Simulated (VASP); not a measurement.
Crystal: ZnSe.

```
CELL_PARAMETERS angstrom
2.81669 2.81669 0.00000
-2.81669 2.81669 0.00000
0.00000 0.00000 5.63337
ATOMIC_POSITIONS crystal
Zn 0.00000 0.00000 0.00000
Zn 0.50000 0.50000 0.50000
Se 0.50000 0.00000 0.25000
Se 0.00000 0.50000 0.75000
```

Base run:

* Program: VASP 6.6.1
* Functional: PBEsol
* Potentials or basis: VASP PAW PBE potentials, release 64 (Zn, Se)
* Cutoff: 400 eV
* k mesh: 6 × 6 × 4
* Occupations: fermi-dirac, width 0.05 eV
* Spin: no spin polarisation

Its results: band gap on the k mesh 1.24 eV; pressure 0.0 GPa.

Problem. The run is repeated on the same cell with these changes: functional from PBEsol to r2SCAN; cutoff from 400 eV to 440 eV; k mesh from 6 × 6 × 4 to 4 × 4 × 2. What comes out?

Solution. Band gap on the k mesh 1.94 eV; pressure 1.1 GPa.

Several settings changed at once.

Caveats: some runs use coarse meshes; the PAW data sets were made with another functional, which shifts forces and pressure a little.

Wall-clock times with 4 atoms in the input: PBEsol single point, 77 s on one MPI rank of Intel Xeon (Emerald Rapids); r2SCAN single point, 2.8 min on one MPI rank of Intel Xeon 8481C. Launch command: `mpirun -np 1 vasp_std > vasp.out`. This isn't a like-for-like benchmark. The hosts were shared with other jobs.
